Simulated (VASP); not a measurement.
# PtS2 in VASP: notebook

Runs on PtS2. Level: HSE06. Tasks: single point.

Everything below comes from runs of VASP 6.6.1. Logs are shortened: lines on timing, memory, paths and dates and some standing lists are left out, and cuts for length are marked.

### 1 The cell of the first run

Symmetry: C2/m, No. 12, monoclinic system. The conventional cell has a = 6.153 Å, b = 3.606 Å, c = 5.123 Å, α = 90.00°, β = 90.00°, γ = 90.00°. Within 3.2 Å of Pt (site symmetry 2/m) lie 6 S at 2.39 to 2.40 Å. Within 3.2 Å of S (site symmetry m) lie 3 Pt at 2.39 to 2.40 Å and 3 S at 3.17 to 3.20 Å.

### 2 Single point, HSE06 (uniaxial x strain +1.5%)

The input, POSCAR:

```
PtS2
1.0
    3.6059312036      0.0000000000      0.0000000000
   -1.8029656018      3.0766778587      0.0000000000
    0.0000000000      0.0000000000      5.1227110550
Pt S
1 2
Direct
    0.0000000000      0.0000000000      0.0000000000
    0.3346053222      0.6692106443      0.2367993083
    0.6653946778      0.3307893557      0.7632006917
```

The input, INCAR.step1:

```
SYSTEM = PtS2
PREC = Accurate ; ENCUT = 520
EDIFF = 1E-5 ; ISMEAR = 0
SIGMA = 0.01 ; LREAL = .FALSE.
LASPH = .TRUE. ; NELM = 60
ALGO = Normal ; ISIF = 2
LWAVE = .TRUE. ; GGA = PE
NBANDS = 18 ; KPAR = 2
```

The input, INCAR.step2:

```
SYSTEM = PtS2
PREC = Accurate ; ENCUT = 520
EDIFF = 1E-7 ; ISMEAR = 0
SIGMA = 0.01 ; LREAL = .FALSE.
LASPH = .TRUE. ; NELM = 60
ALGO = Normal ; ISIF = 2
LWAVE = .FALSE. ; LCHARG = .TRUE.
GGA = PE ; LHFCALC = .TRUE.
HFSCREEN = 0.2079 ; PRECFOCK = Normal
LVHAR = .TRUE. ; ISTART = 1
NBANDS = 18 ; KPAR = 2
```

The input, KPOINTS:

```
regular mesh
0
G
  6 6 4
  0 0 0
```

Potentials or basis: VASP PAW PBE potentials, release 64 (Pt, S).

Run with:

```
> cat potpaw_PBE.64/Pt/POTCAR potpaw_PBE.64/S/POTCAR > POTCAR
> cp INCAR.step1 INCAR
> mpirun -np 2 vasp_std > vasp.out
> cp INCAR.step2 INCAR
> mpirun -np 2 vasp_std > vasp.out
```

OUTCAR:

```text
SYSTEM = PtS2
   PREC = Accurate
   ENCUT = 520
   EDIFF = 1E-7
   ISMEAR = 0
   LREAL = .FALSE.
   LASPH = .TRUE.
   NELM = 60
   ISIF = 2
   GGA = PE
   LHFCALC = .TRUE.
   HFSCREEN = 0.2079
   PRECFOCK = Normal
   ISTART = 1

 ion  position               nearest neighbor table
   1  0.000  0.000  0.000-   2 2.39   3 2.39   3 2.40   2 2.40   2 2.40   3 2.40
   2  0.335  0.669  0.237-   1 2.39   1 2.40   1 2.40
   3  0.665  0.331  0.763-   1 2.39   1 2.40   1 2.40

  Warning from LATTYP: Monoclinic adjustment (A1->A3, A2->A1, A3->A2)!
  LATTYP: Found a base centered orthorhombic cell.
 ALAT       =     3.6059312036
 B/A-ratio  =     1.7064539976
 C/A-ratio  =     1.4206347170

  Lattice vectors:

 A1 = (   1.8029656018,  -3.0766778587,   0.0000000000)
 A2 = (   1.8029656018,   3.0766778587,   0.0000000000)
 A3 = (   0.0000000000,   0.0000000000,   5.1227110550)

Analysis of symmetry for initial positions (statically):
=====================================================================
 Subroutine PRICEL returns:
 Original cell was already a primitive cell.

 Routine SETGRP: Setting up the symmetry group for a
 base centered orthorhombic supercell.

 Subroutine GETGRP returns: Found  4 space group operations
 (whereof  4 operations were pure point group operations)
 out of a pool of  8 trial point group operations.

The static configuration has the point symmetry C_2h.

Analysis of symmetry for dynamics (positions and initial velocities):
=====================================================================
 Subroutine PRICEL returns:
 Original cell was already a primitive cell.

 Routine SETGRP: Setting up the symmetry group for a
 base centered orthorhombic supercell.

 Subroutine GETGRP returns: Found  4 space group operations
 (whereof  4 operations were pure point group operations)
 out of a pool of  8 trial point group operations.

The dynamic configuration has the point symmetry C_2h.

 Subroutine INISYM returns: Found  4 space group operations
 (whereof  4 operations are pure point group operations),
 and found     1 'primitive' translations

----------------------------------------------------------------------------------------

                                     Primitive cell

  volume of cell :      56.8328

  direct lattice vectors                    reciprocal lattice vectors
     3.605931204  0.000000000  0.000000000     0.277320876  0.162512952  0.000000000
    -1.802965602  3.076677859  0.000000000     0.000000000  0.325025903  0.000000000
     0.000000000  0.000000000  5.122711055     0.000000000  0.000000000  0.195209136

  length of vectors
     3.605931204  3.566038644  5.122711055     0.321430129  0.325025903  0.195209136

  position of ions in fractional coordinates (direct lattice)
     0.000000000  0.000000000  0.000000000
     0.334605322  0.669210644  0.236799308
     0.665394678  0.330789356  0.763200692

  ion indices of the primitive-cell ions
   primitive index   ion index
                 1           1
                 2           2
                 3           3

----------------------------------------------------------------------------------------

 KPOINTS: regular mesh

Automatic generation of k-mesh.
 Grid dimensions read from file:
 generate k-points for:    6    6    4

 Generating k-lattice:

  Cartesian coordinates                     Fractional coordinates (reciprocal lattice)
     0.046220146  0.027085492  0.000000000     0.166666667  0.000000000  0.000000000
     0.000000000  0.054170984  0.000000000     0.000000000  0.166666667  0.000000000
     0.000000000  0.000000000  0.048802284     0.000000000  0.000000000  0.250000000

  Length of vectors
     0.053571688  0.054170984  0.048802284

  Shift w.r.t. Gamma in fractional coordinates (k-lattice)
     0.000000000  0.000000000  0.000000000

 Subroutine IBZKPT returns following result:
 ===========================================

 Found     47 irreducible k-points:

 Following reciprocal coordinates:
            Coordinates               Weight
  0.000000  0.000000  0.000000      1.000000
  0.166667 -0.000000  0.000000      4.000000
  0.333333 -0.000000  0.000000      4.000000
  0.500000 -0.000000  0.000000      2.000000
  0.000000  0.166667  0.000000      2.000000
  0.166667  0.166667  0.000000      4.000000
[... 16 lines left out ...]
 -0.166667 -0.166667  0.250000      4.000000
  0.333333  0.166667  0.250000      4.000000
 [... further k-points ...]
   k-points           NKPTS =     47   k-points in BZ     NKDIM =    144   number of bands    NBANDS=     18
   number of dos      NEDOS =    301   number of ions     NIONS =      3
   total plane-waves  NPLWV =  31360
   dimension x,y,z NGX =    28 NGY =   28 NGZ =   40
   dimension x,y,z NGXF=    56 NGYF=   56 NGZF=   80
   ions per type =               1   2
   NGX,Y,Z   is equivalent  to a cutoff of  12.91, 13.05, 12.98 a.u.
   NGXF,Y,Z  is equivalent  to a cutoff of  25.82, 26.11, 25.96 a.u.
 SYSTEM =  PtS2
   PREC   = accura    normal or accurate (medium, high low for compatibility)
   ISTART =      1    job   : 0-new  1-cont  2-samecut
   ICHARG =      0    charge: 1-file 2-atom 10-const
   ISPIN  =      1    spin polarized calculation?
   LNONCOLLINEAR =      F non collinear calculations
   LSORBIT =      F    spin-orbit coupling
   LASPH  =      T    aspherical Exc in radial PAW
   ENCUT  =  520.0 eV  38.22 Ry    6.18 a.u.   6.70  6.63  9.52*2*pi/ulx,y,z
   NELM   =     60;   NELMIN=  2; NELMDL=  0     # of ELM steps
   EDIFF  = 0.1E-06   stopping-criterion for ELM
   LREAL  =      F    real-space projection
   EDIFFG = 0.1E-05   stopping-criterion for IOM
   NSW    =      0    number of steps for IOM
   IBRION =     -1    ionic relax: 0-MD 1-quasi-New 2-CG
   NFREE  =      0    steps in history (QN), initial steepest desc. (CG)
   ISIF   =      2    stress and relaxation
   ISYM   =      3    0-nonsym 1-usesym 2-fastsym
   POTIM  = 0.5000    time-step for ionic-motion
   TEBEG  =    0.0;   TEEND  =   0.0 temperature during run
   PSTRESS=    0.0 pullay stress
   NELECT =      22.0000    total number of electrons
   NUPDOWN=      -1.0000    fix difference up-down
   EMIN   =  10.00;   EMAX   =-10.00  energy-range for DOS
   EFERMI =   0.00;   METHOD = LEGACY
   ISMEAR =     0;   SIGMA  =   0.01  broadening in eV -4-tet -1-fermi 0-gaus
   EFERMI_NEDOS =   21; number of points for ismear=-14 and -15
   IALGO  =     38    algorithm
   IMIX   =      1    mixing-type and parameters
     AMIX     =   0.40;   BMIX     =  1.00
     AMIX_MAG =   1.60;   BMIX_MAG =  1.00
  volume/ion in A,a.u.               =      18.94       127.84
  Fermi-wavevector in a.u.,A,eV,Ry     =   1.193116  2.254662 19.368239  1.423525
  Thomas-Fermi vector in A             =   2.329138
   LORBIT       =      0    0 simple, 1 ext, 2 COOP (PROOUT), +10 PAW based schemes
   GGA     = PE    functional components
   LHFCALC =     T    Hartree Fock is set to
   PRECFOCK=normal    Normal, Fast or Accurate (Low or Medium for compatibility)
   ENCUT4O =  -1.0   cutoff for four orbital integrals eV
   NKREDX  =     1    reduce k-point grid by
   NKREDY  =     1    reduce k-point grid by
   NKREDZ  =     1    reduce k-point grid by
   AEXX    =    0.2500 exact exchange contribution
   HFSCREEN=    0.2079 screening length (either q_TF or 0.3 A-1)
   HFSCREENC=   0.2079 screening length for correlation (either q_TF or 0.3 A-1)
   ENCUTFOCK=  -1.0 apply spherical cutoff to Coloumb kernel
   IVDW    =     0    specifies the selected vdW correction
   LEPSILON=     F    determine dielectric tensor
   LRPA    =     F    only Hartree local field effects (RPA)
 non-spin polarized calculation
 Gauss-broadening in eV      SIGMA  =   0.01
  energy-cutoff  :      520.00
  volume of cell :       56.83
 maximum number of plane-waves:      1553
  NGX = 24; NGY = 20; NGZ = 30

 number of electron      21.9999996 magnetization

 Free energy of the ion-electron system (eV)
  ---------------------------------------------------
  ext. energy  EPLUGINS =         0.00000000
  ---------------------------------------------------
  free energy    TOTEN  =       -18.62315100 eV

  energy without entropy =      -18.62315100  energy(sigma->0) =      -18.62315100

 E-fermi :   5.8790     XC(G=0):  -8.6245

 val. band max:        5.8220867776   @ k =   0.0000   0.0000   0.0000
 cond. band min:       7.1777946264   @ k =  -0.3333   0.0000   0.2500
 fundamental gap:      1.3557078487
 Fermi energy:         5.8790471850

 k-point     1 :       0.0000    0.0000    0.0000
  band No.  band energies     occupation
      1     -10.8364      2.00000
      2      -7.7712      2.00000
      3      -1.7831      2.00000
      4      -1.3841      2.00000
      5      -1.3342      2.00000
      6       1.2282      2.00000
[... 10 lines left out ...]
     17      14.9575      0.00000
     18      19.2319      0.00000

 k-point     2 :       0.1667   -0.0000    0.0000
  band No.  band energies     occupation
      1     -10.4738      2.00000
      2      -7.9427      2.00000
      3      -1.4250      2.00000
      4      -1.1260      2.00000
      5      -1.0979      2.00000
      6       0.8107      2.00000
[... 10 lines left out ...]
     17      15.9024      0.00000
     18      16.8296      0.00000

 k-point     3 :       0.3333   -0.0000    0.0000
  band No.  band energies     occupation
      1      -9.5701      2.00000
      2      -8.2950      2.00000
      3      -1.3728      2.00000
      4      -0.6698      2.00000
      5      -0.2391      2.00000
      6       0.0220      2.00000
[... 10 lines left out ...]
     17      15.6932      0.00000
     18      16.3333      0.00000

 k-point     4 :       0.5000   -0.0000    0.0000
  band No.  band energies     occupation
      1      -8.8140      2.00000
      2      -8.6443      2.00000
      3      -2.1354      2.00000
      4      -0.5728      2.00000
      5       0.0032      2.00000
      6       1.2289      2.00000
[... 375 lines left out ...]
      4      -0.8983      2.00000
      5      -0.3378      2.00000
      6       0.3211      2.00000
[... 10 lines left out ...]
     17      15.1780      0.00000
     18      17.0107      0.00000

 k-point    23 :      -0.1667   -0.1667    0.2500
  band No.  band energies     occupation
      1      -9.6763      2.00000
      2      -8.3841      2.00000
      3      -1.3057      2.00000
      4      -0.8972      2.00000
      5      -0.3298      2.00000
      6       0.3016      2.00000
[... 10 lines left out ...]
     17      15.1801      0.00000
     18      17.0258      0.00000

 k-point    24 :       0.3333    0.1667    0.2500
  band No.  band energies     occupation
      1      -8.8010      2.00000
      2      -8.6278      2.00000
      3      -1.7058      2.00000
      4      -0.7982      2.00000
      5       0.0096      2.00000
      6       0.3990      2.00000
[... 10 lines left out ...]
     17      15.7266      0.00000
     18      16.8155      0.00000

 [... further k-points ...]

------------------------ aborting loop because EDIFF is reached ----------------------------------------

  FORCE on cell =-STRESS in cart. coord.  units (eV):
  Direction    XX          YY          ZZ          XY          YZ          ZX
  --------------------------------------------------------------------------------------
  -------------------------------------------------------------------------------------
  Total       -1.7752664     -0.9457296     -0.2540977      0.0000000      0.0739971      0.0000000
  in kB      -50.0466247    -26.6611106     -7.1632821      0.0000000      2.0860555      0.0000000
  external PRESSURE =     -27.9570058 kB  Pullay stress =       0.0000000 kB

 VOLUME and BASIS-vectors are now :
 -----------------------------------------------------------------------------
  energy-cutoff  :      520.00
  volume of cell :       56.83
      direct lattice vectors                 reciprocal lattice vectors
     3.605931204  0.000000000  0.000000000     0.277320876  0.162512952  0.000000000
    -1.802965602  3.076677859  0.000000000     0.000000000  0.325025903  0.000000000
     0.000000000  0.000000000  5.122711055     0.000000000  0.000000000  0.195209136

 POSITION                                       TOTAL-FORCE (eV/Angst)
 -----------------------------------------------------------------------------------
      0.00000      0.00000      0.00000        -0.000000      0.000000      0.000000
      0.00000      2.05895      1.21305         0.000000      0.003214     -0.404113
      1.80297      1.01773      3.90966        -0.000000     -0.003214      0.404113
 -----------------------------------------------------------------------------------
    total drift:                                0.000007     -0.000005      0.000003

  FREE ENERGIE OF THE ION-ELECTRON SYSTEM (eV)
  ---------------------------------------------------
  free  energy   TOTEN  =       -18.6231509952 eV

  energy  without entropy=      -18.6231509952  energy(sigma->0) =      -18.62315100
```

Wall time 57 min (2 MPI ranks of Intel Xeon Platinum 8488C (Sapphire Rapids), shared host); peak memory 0.32 GiB.

Results:

| Property | Result |
| --- | --- |
| Free energy | -18.6232 eV |
| Pressure | -2.8 GPa |
| Largest force | 0.404 eV/Å |
| Band gap on the k mesh | 1.36 eV (least direct gap 2.08 eV) |

Forces in eV/Å, atoms in the order of the input:
```
Pt   0.000  0.000  0.000
S    0.000  0.003 -0.404
S    0.000 -0.003  0.404
```

Caveat: the cell differs from its parent crystal (uniaxial x strain +1.5%); the PAW data sets were made with another functional, which shifts forces and pressure a little; spin-orbit coupling is left out, which moves the levels of the heavy elements.

### 3 Single point, HSE06 (epitaxial xy strain +2.0%)

The input, POSCAR:

```
PtS2
1.0
    3.6236944115      0.0000000000      0.0000000000
   -1.8118472058      3.1382114159      0.0000000000
    0.0000000000      0.0000000000      4.9132539874
Pt S
1 2
Direct
    0.0000000000      0.0000000000      0.0000000000
    0.3333333333      0.6666666667      0.2416455038
    0.6666666667      0.3333333333      0.7583544962
```

The input, INCAR.step1:

```
  PREC = Accurate
  ENCUT = 520
  EDIFF = 1E-5
  ISMEAR = 0
  SIGMA = 0.01
  LREAL = False
  LASPH = True
  NELM = 100
  ALGO = Normal
  ISIF = 2
  LWAVE = True
  LCHARG = False
  GGA = PE
  NBANDS = 18
```

The input, INCAR.step2:

```
  PREC = Accurate
  ENCUT = 520
  EDIFF = 1E-6
  ISMEAR = 0
  SIGMA = 0.01
  LREAL = False
  LASPH = True
  NELM = 100
  ALGO = Normal
  ISIF = 2
  LWAVE = False
  LCHARG = False
  GGA = PE
  LHFCALC = True
  HFSCREEN = 0.2079
  PRECFOCK = Normal
  ISTART = 1
  NBANDS = 18
```

The input, KPOINTS:

```
regular mesh
0
Gamma
  6 6 4
```

Potentials or basis: VASP PAW PBE potentials, release 64 (Pt, S).

Run with:

```
> cat potpaw_PBE.64/Pt/POTCAR potpaw_PBE.64/S/POTCAR > POTCAR
> cp INCAR.step1 INCAR
> mpirun -np 1 vasp_std > vasp.out
> cp INCAR.step2 INCAR
> mpirun -np 1 vasp_std > vasp.out
```

Run time: 1.7 h. Hardware: 1 thread of Oxide Virtual Turin-like, shared host; peak memory 0.27 GiB.

It converged, with:

```yaml
Free_energy: -18.5699 eV
Pressure: -4.3 GPa
Largest_force: 0.387 eV/Å
Band_gap_on_the_k_mesh: 0.98 eV (least direct gap 1.86 eV)
```

Forces in eV/Å, atoms in the order of the input:
```
Pt   0.000  0.000  0.000
S    0.000  0.000 -0.387
S    0.000  0.000  0.387
```

Stress tensor (GPa, compression positive):
```
-6.30  0.00  0.00
 0.00 -6.30  0.00
 0.00  0.00 -0.27
```

Levels at points of the mesh, in eV from the valence-band top:
```tsv
k point	band 7	band 8	band 9	band 10	band 11	band 12	band 13	band 14	band 15	band 16
(0.00, 0.00, 0.00)	-4.78	-2.73	-1.47	-1.47	0.00	2.31	2.31	4.99	5.98	8.65
(0.50, 0.00, 0.00)	-4.25	-4.11	-3.91	-3.69	-3.07	1.76	3.07	6.07	7.28	8.78
(0.00, 0.00, 0.50)	-4.82	-2.96	-1.79	-1.79	-1.69	3.05	3.05	6.18	7.76	8.13
(0.50, 0.00, 0.50)	-4.26	-4.14	-3.57	-3.37	-1.60	1.97	2.45	6.01	6.15	8.76
```

Caveat: the cell differs from its parent crystal (epitaxial xy strain +2.0%); the stress differs along the axes, from -6 to -0 GPa; the PAW data sets were made with another functional, which shifts forces and pressure a little; spin-orbit coupling is left out, which moves the levels of the heavy elements. A k mesh can miss the band edges.

### 4 Single point, HSE06 (strain +5.0%)

The input, POSCAR:

```
PtS2
1.0
    3.7302736589      0.0000000000      0.0000000000
   -1.8651368295      3.2305117517      0.0000000000
    0.0000000000      0.0000000000      5.3788466078
Pt S
1 2
Direct
    0.0000000000      0.0000000000      0.0000000000
    0.3333333333      0.6666666667      0.2127905730
    0.6666666667      0.3333333333      0.7872094270
```

INCAR.step1: that of step 3 with these lines changed.

```diff
@@ -12,3 +12,4 @@
   LCHARG = False
+  NBANDS = 18
   GGA = PE
-  NBANDS = 18
+  KPAR = 4
```

INCAR.step2: that of step 3 with these lines changed.

```diff
@@ -16,3 +16,4 @@
   PRECFOCK = Normal
+  NBANDS = 18
   ISTART = 1
-  NBANDS = 18
+  KPAR = 4
```

KPOINTS is that of step 3.

Run with:

```
> cat potpaw_PBE.64/Pt/POTCAR potpaw_PBE.64/S/POTCAR > POTCAR
> cp INCAR.step1 INCAR
> mpirun -np 4 vasp_std > vasp.out
> cp INCAR.step2 INCAR
> mpirun -np 4 vasp_std > vasp.out
```

Wall time 27 min (4 MPI ranks of Oxide Virtual Turin-like, shared host); peak memory 0.28 GiB.

Results (log left out):

```yaml
Free_energy: -18.4233 eV
Pressure: -9.2 GPa
Largest_force: 0.375 eV/Å
Band_gap_on_the_k_mesh: 1.49 eV (least direct gap 1.96 eV)
```

Forces in eV/Å, atoms in the order of the input:
```
Pt   0.000  0.000  0.000
S    0.000  0.000 -0.375
S    0.000  0.000  0.375
```

Stress tensor (GPa, compression positive):
```
-12.89   0.00   0.00
  0.00 -12.89   0.00
  0.00   0.00  -1.83
```

Levels at points of the mesh, in eV from the valence-band top:
```tsv
k point	band 8	band 9	band 10	band 11	band 12	band 13	band 14	band 15
(0.00, 0.00, 0.00)	-1.88	-1.03	-1.03	-0.09	3.01	3.01	5.79	5.96
(0.50, 0.00, 0.00)	-3.58	-3.22	-2.44	-2.31	2.29	3.23	6.12	7.59
(0.00, 0.00, 0.50)	-1.87	-1.30	-1.13	-1.13	3.28	3.28	6.48	7.40
(0.50, 0.00, 0.50)	-3.58	-3.04	-2.71	-1.24	2.55	2.79	6.15	6.91
```

Caveat: the cell differs from its parent crystal (strain +5.0%); the stress differs along the axes, from -13 to -2 GPa; the PAW data sets were made with another functional, which shifts forces and pressure a little; spin-orbit coupling is left out, which moves the levels of the heavy elements; this functional lacks dispersion, which binds layers or chains, so the pressure and a relaxed spacing across them are unreliable. A k mesh can miss the band edges.

### 5 Overview

| cell | gap on the mesh (eV) | pressure (GPa) | largest force (eV/Å) |
| --- | --- | --- | --- |
| a = 3.606, b = 3.566, c = 5.123 Å, angles 90.0, 90.0, 120.4°, 3 atoms, uniaxial x strain +1.5% | 1.36 | -2.8 | 0.40 |
| a = 3.624, b = 3.624, c = 4.913 Å, angles 90.0, 90.0, 120.0°, 3 atoms, epitaxial xy strain +2.0% | 0.98 | -4.3 | 0.39 |
| a = 3.730, b = 3.730, c = 5.379 Å, angles 90.0, 90.0, 120.0°, 3 atoms, strain +5.0% | 1.49 | -9.2 | 0.38 |

Alike in all rows: task single point; level HSE06; potentials or basis VASP PAW PBE potentials, release 64 (Pt, S); no spin polarisation; k mesh 6 × 6 × 4; cutoff (eV) 520; smearing gaussian 0.01 eV.

Caveats: the PAW data sets were made with another functional, which shifts forces and pressure a little; spin-orbit coupling is left out, which moves the levels of the heavy elements; the stress differs along the axes, from -6 to -0 GPa (at least some runs); the stress differs along the axes, from -13 to -2 GPa (at least some runs); this functional lacks dispersion, which binds layers or chains, so the pressure and a relaxed spacing across them are unreliable (at least some runs).

Absolute energies hang on the potentials; compare differences alone.
